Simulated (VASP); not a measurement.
The system is ZrNbTe3.

```xyz
5
Lattice="3.2214 1.8599 3.9930 -3.2214 1.8599 3.9930 0.0000 -3.7198 3.9930" Properties=species:S:1:pos:R:3 pbc="T T T"
Zr    0.0000    0.0000    5.9895
Nb    0.0000    0.0000    0.0000
Te    0.1200    1.8599    3.9930
Te   -1.6707   -0.8260    3.9930
Te    1.5507   -1.0339    3.9930
```

The cell was generated, and may not be a known phase.

- Program: VASP 6.6.1
- Task: relaxation of cell and atoms
- Functional: PBE
- Potentials or basis: VASP PAW PBE potentials, release 64 (Zr_sv, Nb_sv, Te)
- Cutoff: 500 eV
- k mesh: 3 × 3 × 3
- Occupations: gaussian, width 0.2 eV
- Spin: no spin polarisation

At the start: pressure 5.2 GPa; volume 28.71 Å³/atom.

Q: How do energy, volume and symmetry change on relaxing?

A: Over 24 steps the energy falls by 502.3 meV/atom and the volume is 32.77 Å³/atom (+14.1 %); space group R32 (No. 155, to 0.1 Å) before and after.

The path:
| step | energy change (eV) | largest force (eV/Å) | pressure (GPa) | volume (Å³) |
| --- | --- | --- | --- | --- |
| 1 | 0.0000 | 0.8618 | 5.16 | 143.54 |
| 2 | -0.2456 | 0.9518 | -2.78 | 163.55 |
| 3 | -0.2765 | 0.9315 | -1.12 | 158.03 |
| 4 | -0.4423 | 1.0250 | -1.03 | 157.65 |
| 5 | -0.8362 | 0.8931 | 0.13 | 156.28 |
| 6 | 0.6848 | 2.7125 | 10.99 | 152.51 |
| 7 | -0.8341 | 0.8164 | 0.40 | 156.01 |
| 8 | -0.8481 | 0.5457 | 1.37 | 155.44 |
| 9 | -0.9078 | 0.4665 | 1.50 | 156.13 |
| 10 | -1.0503 | 0.1721 | 2.29 | 158.20 |
| 11 | -0.9865 | 1.3910 | 4.98 | 162.40 |
| 12 | -1.1005 | 0.1244 | 3.01 | 159.48 |
| 13 | -1.2967 | 0.1221 | 2.41 | 161.91 |
| 14 | -1.7516 | 0.3895 | 0.71 | 169.11 |
| 15 | -1.9129 | 1.3315 | -1.13 | 183.14 |
| 16 | -1.9579 | 1.0701 | -0.74 | 179.09 |
| 17 | -2.1456 | 0.6973 | -1.28 | 177.55 |
| 18 | -2.4066 | 0.0042 | -2.10 | 173.72 |
| 19 | -2.2620 | 0.7807 | -1.78 | 165.00 |
| 20 | -2.4502 | 0.3677 | -2.30 | 170.92 |
| 21 | -2.5034 | 0.2416 | -0.24 | 163.80 |
| 22 | -2.5036 | 0.2334 | -0.11 | 163.38 |
| 23 | -2.5080 | 0.1717 | -0.04 | 163.54 |
| 24 | -2.5113 | 0.0420 | 0.11 | 163.85 |

Final structure:
```yaml
crystal:
  lattice:
    - [3.53826, 2.04282, 3.77811]
    - [-3.53826, 2.04282, 3.77811]
    - [0.00000, -4.08563, 3.77811]
  atoms:
    - { symbol: Zr, position: [0.50000, 0.50000, 0.50000] }
    - { symbol: Nb, position: [0.00000, 0.00000, 0.00000] }
    - { symbol: Te, position: [0.62175, 0.37825, 0.00000] }
    - { symbol: Te, position: [0.00000, 0.62175, 0.37825] }
    - { symbol: Te, position: [0.37825, 0.00000, 0.62175] }
```

Caveat: the k points lie up to 0.39 Å⁻¹ apart in the final cell, too coarse for converged energies and pressures of a metal; an odd number of electrons without spin polarisation forces a metal; a magnetic or distorted state may lie lower; the relaxation stopped at a loose force limit of 0.08 eV/Å, so its end isn't a converged minimum.

Run time: the PBE cell relaxation behind this (5 atoms in its input) took 12 min of wall time on one MPI rank of Intel Xeon 8481C. Command: `mpirun -np 1 vasp_std > vasp.out`. The host was shared with other jobs, which can slow a run.
